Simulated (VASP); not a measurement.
# Ge6MoW2 (Fmmm) in VASP: single point with PBE

Aim: the single point of Ge6MoW2 with PBE.

All numbers are computed with VASP 6.6.1; they aren't measurements. Logs are shortened: lines on timing, memory, paths and dates and some standing lists are left out, and cuts for length are marked.

**1. The cell of the first run**

It takes space group Fmmm (No. 69, orthorhombic). The conventional cell has a = 4.720 Å, b = 8.287 Å, c = 14.194 Å, α = 90.00°, β = 90.00°, γ = 90.00°. Within 3.5 Å of Ge (site symmetry m) lie 9 Ge at 2.69 to 3.35 Å and 4 W at 2.72 to 2.80 Å and 1 Mo at 2.72 Å. Ge (site symmetry m2m) has 9 Ge at 2.69 to 3.34 Å and 3 Mo at 2.72 to 2.80 Å and 2 W at 2.72 Å within 3.5 Å. Within 3.6 Å of Mo (site symmetry mmm) lie 10 Ge at 2.72 to 2.80 Å and 4 W at 3.34 Å. Within 3.6 Å of W (site symmetry mm2) lie 10 Ge at 2.72 to 2.80 Å and 2 Mo at 3.34 Å and 2 W at 3.35 Å.

**2. Single point, PBE**

INCAR

```
SYSTEM = Ge6MoW2
ALGO = Normal
EDIFF = 1E-6
ENCUT = 500
GGA = PE
GGA_COMPAT = .FALSE.
ISIF = 2
ISMEAR = 0
LASPH = .TRUE.
LCHARG = .TRUE.
LELF = .TRUE.
LREAL = .FALSE.
LVHAR = .TRUE.
LWAVE = .FALSE.
NBANDS = 73
NELM = 120
PREC = Accurate
SIGMA = 0.1
```

KPOINTS

```
k-points
0
G
  4 4 4
  0 0 0
```

POSCAR

```
Ge6MoW2
1.0
    0.0000000000      4.1435220634      7.0970520443
    2.3598571453      0.0000000000      7.0970520443
    2.3598571453      4.1435220634      0.0000000000
Ge Mo W
6 1 2
Direct
    0.1712211404      0.4958117572      0.5041882428
    0.5041882428      0.8287788596      0.1712211404
    0.8378179357      0.1621820643      0.8378179357
    0.4958117572      0.1712211404      0.8287788596
    0.8287788596      0.5041882428      0.4958117572
    0.1621820643      0.8378179357      0.1621820643
    0.5000000000      0.5000000000      0.5000000000
    0.8336621506      0.8336621506      0.1663378494
    0.1663378494      0.1663378494      0.8336621506
```

Potentials or basis: VASP PAW PBE potentials, release 64 (Ge_d, Mo_sv, W_sv).

Run with:

```sh
> cat potpaw_PBE.64/Ge_d/POTCAR potpaw_PBE.64/Mo_sv/POTCAR potpaw_PBE.64/W_sv/POTCAR > POTCAR
> mpirun -np 1 vasp_std > vasp.out
```

OUTCAR:

```text
SYSTEM = Ge6MoW2
   EDIFF = 1E-6
   ENCUT = 500
   GGA = PE
   ISIF = 2
   ISMEAR = 0
   LASPH = .TRUE.
   LREAL = .FALSE.
   NELM = 120
   PREC = Accurate

 ion  position               nearest neighbor table
   1  0.171  0.496  0.504-   4 2.69   8 2.72   8 2.72   7 2.72   9 2.73   4 2.77   4 2.77   6 2.77
                             5 2.78   8 2.80
   2  0.504  0.829  0.171-   5 2.69   9 2.72   9 2.72   7 2.72   8 2.73   5 2.77   5 2.77   6 2.77
                             4 2.78   9 2.80
   3  0.838  0.162  0.838-   6 2.69   7 2.72   7 2.72   8 2.72   9 2.72   6 2.77   6 2.77   5 2.77
                             4 2.77   7 2.80
   4  0.496  0.171  0.829-   1 2.69   8 2.72   8 2.72   7 2.72   9 2.73   1 2.77   1 2.77   3 2.77
                             2 2.78   8 2.80
   5  0.829  0.504  0.496-   2 2.69   9 2.72   9 2.72   7 2.72   8 2.73   2 2.77   2 2.77   3 2.77
                             1 2.78   9 2.80
   6  0.162  0.838  0.162-   3 2.69   7 2.72   7 2.72   8 2.72   9 2.72   3 2.77   3 2.77   2 2.77
                             1 2.77   7 2.80
   7  0.500  0.500  0.500-   6 2.72   6 2.72   3 2.72   3 2.72   4 2.72   5 2.72   1 2.72   2 2.72
                             3 2.80   6 2.80   9 3.34   8 3.34   9 3.34   8 3.34
   8  0.834  0.834  0.166-   4 2.72   4 2.72   1 2.72   1 2.72   3 2.72   6 2.72   5 2.73   2 2.73
                             1 2.80   4 2.80   7 3.34   7 3.34   9 3.35   9 3.35
   9  0.166  0.166  0.834-   5 2.72   5 2.72   2 2.72   2 2.72   3 2.72   6 2.72   4 2.73   1 2.73
                             5 2.80   2 2.80   7 3.34   7 3.34   8 3.35   8 3.35

  LATTYP: Found a face centered orthorhombic cell.
 ALAT       =     4.7197142906
 B/A-ratio  =     1.7558359715
 C/A-ratio  =     3.0074074858

  Lattice vectors:

 A1 = (   0.0000000000,   4.1435220634,   7.0970520443)
 A2 = (   2.3598571453,   0.0000000000,   7.0970520443)
 A3 = (   2.3598571453,   4.1435220634,   0.0000000000)

Analysis of symmetry for initial positions (statically):
=====================================================================
 Subroutine PRICEL returns:
 Original cell was already a primitive cell.

 Routine SETGRP: Setting up the symmetry group for a
 face centered orthorhombic supercell.

 Subroutine GETGRP returns: Found  8 space group operations
 (whereof  8 operations were pure point group operations)
 out of a pool of  8 trial point group operations.

The static configuration has the point symmetry D_2h.

Analysis of symmetry for dynamics (positions and initial velocities):
=====================================================================
 Subroutine PRICEL returns:
 Original cell was already a primitive cell.

 Routine SETGRP: Setting up the symmetry group for a
 face centered orthorhombic supercell.

 Subroutine GETGRP returns: Found  8 space group operations
 (whereof  8 operations were pure point group operations)
 out of a pool of  8 trial point group operations.

The dynamic configuration has the point symmetry D_2h.

 Subroutine INISYM returns: Found  8 space group operations
 (whereof  8 operations are pure point group operations),
 and found     1 'primitive' translations

----------------------------------------------------------------------------------------

                                     Primitive cell

  volume of cell :     138.7917

  direct lattice vectors                    reciprocal lattice vectors
     0.000000000  4.143522063  7.097052044    -0.211877232  0.120670288  0.070451787
     2.359857145  0.000000000  7.097052044     0.211877232 -0.120670288  0.070451787
     2.359857145  4.143522063  0.000000000     0.211877232  0.120670288 -0.070451787

  length of vectors
     8.218085106  7.479109136  4.768406530     0.253804520  0.253804520  0.253804520

  position of ions in fractional coordinates (direct lattice)
     0.171221140  0.495811757  0.504188243
     0.504188243  0.828778860  0.171221140
     0.837817936  0.162182064  0.837817936
     0.495811757  0.171221140  0.828778860
     0.828778860  0.504188243  0.495811757
     0.162182064  0.837817936  0.162182064
     0.500000000  0.500000000  0.500000000
     0.833662151  0.833662151  0.166337849
     0.166337849  0.166337849  0.833662151

  ion indices of the primitive-cell ions
   primitive index   ion index
                 1           1
                 2           2
                 3           3
                 4           4
                 5           5
                 6           6
                 7           7
                 8           8
                 9           9

----------------------------------------------------------------------------------------

 KPOINTS: k-points

Automatic generation of k-mesh.
 Grid dimensions read from file:
 generate k-points for:    4    4    4

 Generating k-lattice:

  Cartesian coordinates                     Fractional coordinates (reciprocal lattice)
    -0.052969308  0.030167572  0.017612947     0.250000000 -0.000000000 -0.000000000
     0.052969308 -0.030167572  0.017612947     0.000000000  0.250000000  0.000000000
     0.052969308  0.030167572 -0.017612947     0.000000000  0.000000000  0.250000000

  Length of vectors
     0.063451130  0.063451130  0.063451130

  Shift w.r.t. Gamma in fractional coordinates (k-lattice)
     0.000000000  0.000000000  0.000000000

 Subroutine IBZKPT returns following result:
 ===========================================

 Found     18 irreducible k-points:

 Following reciprocal coordinates:
            Coordinates               Weight
  0.000000  0.000000  0.000000      1.000000
  0.250000  0.000000  0.000000      8.000000
  0.500000  0.000000  0.000000      4.000000
  0.250000  0.250000  0.000000      2.000000
  0.500000  0.250000  0.000000      8.000000
 -0.250000  0.250000  0.000000      4.000000
[... 10 lines left out ...]
 -0.250000  0.250000  0.500000      2.000000
  0.000000  0.500000  0.500000      1.000000
   k-points           NKPTS =     18   k-points in BZ     NKDIM =     18   number of bands    NBANDS=     73
   number of dos      NEDOS =    301   number of ions     NIONS =      9
   total plane-waves  NPLWV = 120960
   dimension x,y,z NGX =    60 NGY =   56 NGZ =   36
   dimension x,y,z NGXF=   120 NGYF=  112 NGZF=   72
   ions per type =               6   1   2
   NGX,Y,Z   is equivalent  to a cutoff of  12.14, 12.45, 12.55 a.u.
   NGXF,Y,Z  is equivalent  to a cutoff of  24.28, 24.90, 25.10 a.u.
 SYSTEM =  Ge6MoW2
   PREC   = accura    normal or accurate (medium, high low for compatibility)
   ISTART =      0    job   : 0-new  1-cont  2-samecut
   ICHARG =      2    charge: 1-file 2-atom 10-const
   ISPIN  =      1    spin polarized calculation?
   LNONCOLLINEAR =      F non collinear calculations
   LSORBIT =      F    spin-orbit coupling
   LASPH  =      T    aspherical Exc in radial PAW
   ENCUT  =  500.0 eV  36.75 Ry    6.06 a.u.  14.98 13.64  8.69*2*pi/ulx,y,z
   NELM   =    120;   NELMIN=  2; NELMDL= -5     # of ELM steps
   EDIFF  = 0.1E-05   stopping-criterion for ELM
   LREAL  =      F    real-space projection
   EDIFFG = 0.1E-04   stopping-criterion for IOM
   NSW    =      0    number of steps for IOM
   IBRION =     -1    ionic relax: 0-MD 1-quasi-New 2-CG
   NFREE  =      0    steps in history (QN), initial steepest desc. (CG)
   ISIF   =      2    stress and relaxation
   ISYM   =      2    0-nonsym 1-usesym 2-fastsym
   POTIM  = 0.5000    time-step for ionic-motion
   TEBEG  =    0.0;   TEEND  =   0.0 temperature during run
   PSTRESS=    0.0 pullay stress
   NELECT =     126.0000    total number of electrons
   NUPDOWN=      -1.0000    fix difference up-down
   EMIN   =  10.00;   EMAX   =-10.00  energy-range for DOS
   EFERMI =   0.00;   METHOD = LEGACY
   ISMEAR =     0;   SIGMA  =   0.10  broadening in eV -4-tet -1-fermi 0-gaus
   EFERMI_NEDOS =   21; number of points for ismear=-14 and -15
   IALGO  =     38    algorithm
   IMIX   =      4    mixing-type and parameters
     AMIX     =   0.40;   BMIX     =  1.00
     AMIX_MAG =   1.60;   BMIX_MAG =  1.00
  volume/ion in A,a.u.               =      15.42       104.07
  Fermi-wavevector in a.u.,A,eV,Ry     =   1.585175  2.995546 34.188447  2.512780
  Thomas-Fermi vector in A             =   2.684680
   LORBIT       =      0    0 simple, 1 ext, 2 COOP (PROOUT), +10 PAW based schemes
   GGA     = PE    functional components
   LHFCALC =     F    Hartree Fock is set to
   AEXX    =    0.0000 exact exchange contribution
   IVDW    =     0    specifies the selected vdW correction
   LEPSILON=     F    determine dielectric tensor
   LRPA    =     F    only Hartree local field effects (RPA)
 non-spin polarized calculation
 Gauss-broadening in eV      SIGMA  =   0.10
  energy-cutoff  :      500.00
  volume of cell :      138.79
 maximum number of plane-waves:      3544
   NGX = 29   NGY = 27   NGZ = 17

 number of electron     125.9999998 magnetization

 Free energy of the ion-electron system (eV)
  ---------------------------------------------------
  ext. energy  EPLUGINS =         0.00000000
  ---------------------------------------------------
  free energy    TOTEN  =       -63.94377938 eV

  energy without entropy =      -63.93143497  energy(sigma->0) =      -63.93760717

 E-fermi :   9.9444     XC(G=0): -12.8051

 val. band max:        9.9247242732   @ k =   0.0000   0.5000   0.5000
 cond. band min:       9.9667931542   @ k =   0.5000   0.2500   0.2500
 fundamental gap:      0.0420688810
 Fermi energy:         9.9444069471

 k-point     1 :       0.0000    0.0000    0.0000
  band No.  band energies     occupation
      1     -64.0444      2.00000
      2     -64.0405      2.00000
      3     -50.9036      2.00000
      4     -28.3327      2.00000
      5     -28.3305      2.00000
      6     -28.2737      2.00000
[... 65 lines left out ...]
     72      13.3913      0.00000
     73      13.4474      0.00000

 k-point     2 :       0.2500    0.0000    0.0000
  band No.  band energies     occupation
      1     -64.0439      2.00000
      2     -64.0411      2.00000
      3     -50.9035      2.00000
      4     -28.3367      2.00000
      5     -28.3362      2.00000
      6     -28.2709      2.00000
[... 65 lines left out ...]
     72      13.6873      0.00000
     73      13.8267      0.00000

 k-point     3 :       0.5000    0.0000    0.0000
  band No.  band energies     occupation
      1     -64.0425      2.00000
      2     -64.0425      2.00000
      3     -50.9035      2.00000
      4     -28.3411      2.00000
      5     -28.3396      2.00000
      6     -28.2686      2.00000
[... 1129 lines left out ...]
     72      13.6230      0.00000
     73      14.5044      0.00000

 k-point    18 :       0.0000    0.5000    0.5000
  band No.  band energies     occupation
      1     -64.0444      2.00000
      2     -64.0405      2.00000
      3     -50.9035      2.00000
      4     -28.3314      2.00000
      5     -28.3314      2.00000
      6     -28.2742      2.00000
[... 65 lines left out ...]
     72      14.0723      0.00000
     73      14.3478      0.00000

------------------------ aborting loop because EDIFF is reached ----------------------------------------

  FORCE on cell =-STRESS in cart. coord.  units (eV):
  Direction    XX          YY          ZZ          XY          YZ          ZX
  --------------------------------------------------------------------------------------
  -------------------------------------------------------------------------------------
  Total        0.2215369      0.1189085      0.2089456      0.0000000      0.0000000      0.0000000
  in kB        2.5573689      1.3726512      2.4120176      0.0000000      0.0000000      0.0000000
  external PRESSURE =       2.1140125 kB  Pullay stress =       0.0000000 kB

 VOLUME and BASIS-vectors are now :
 -----------------------------------------------------------------------------
  energy-cutoff  :      500.00
  volume of cell :      138.79
      direct lattice vectors                 reciprocal lattice vectors
     0.000000000  4.143522063  7.097052044    -0.211877232  0.120670288  0.070451787
     2.359857145  0.000000000  7.097052044     0.211877232 -0.120670288  0.070451787
     2.359857145  4.143522063  0.000000000     0.211877232  0.120670288 -0.070451787

 POSITION                                       TOTAL-FORCE (eV/Angst)
 -----------------------------------------------------------------------------------
      2.35986      2.79857      4.73397         0.000000      0.014705     -0.000584
      2.35986      2.79857      9.46014         0.000000      0.014705      0.000584
      2.35986      6.94303      7.09705         0.000000      0.016338     -0.000000
      2.35986      5.48847      4.73397         0.000000     -0.014705     -0.000584
      2.35986      5.48847      9.46014         0.000000     -0.014705      0.000584
      2.35986      1.34401      7.09705         0.000000     -0.016338     -0.000000
      2.35986      4.14352      7.09705         0.000000     -0.000000     -0.000000
      2.35986      4.14352     11.83309         0.000000     -0.000000      0.003460
      2.35986      4.14352      2.36102         0.000000     -0.000000     -0.003460
 -----------------------------------------------------------------------------------
    total drift:                               -0.000000     -0.000000      0.000000

  FREE ENERGIE OF THE ION-ELECTRON SYSTEM (eV)
  ---------------------------------------------------
  free  energy   TOTEN  =       -63.9437793770 eV

  energy  without entropy=      -63.9314349672  energy(sigma->0) =      -63.93760717
```

Run time: 5.7 min. Hardware: 1 thread of Intel Xeon 8481C, shared host; peak memory 0.41 GiB.

What came out:

```
Free energy            : -63.9438 eV
Pressure               : 0.2 GPa
Largest force          : 0.016 eV/Å
Band gap on the k mesh : zero (bands 63 and 64 overlap by 1.01 eV)
```

Forces on the atoms (eV/Å):
```
Ge   0.000  0.015 -0.001
Ge   0.000  0.015  0.001
Ge   0.000  0.016  0.000
Ge   0.000 -0.015 -0.001
Ge   0.000 -0.015  0.001
Ge   0.000 -0.016  0.000
Mo   0.000  0.000  0.000
W    0.000  0.000  0.003
W    0.000  0.000 -0.003
```

Stress tensor (GPa, compression positive):
```
0.26 0.00 0.00
0.00 0.14 0.00
0.00 0.00 0.24
```

Caveat: the k points lie up to 0.40 Å⁻¹ apart, too coarse for converged energies and pressures of a metal; spin-orbit coupling is left out, which moves the levels of the heavy elements.

The gap in the log of VASP goes by the Fermi energy; the results here count the filled bands.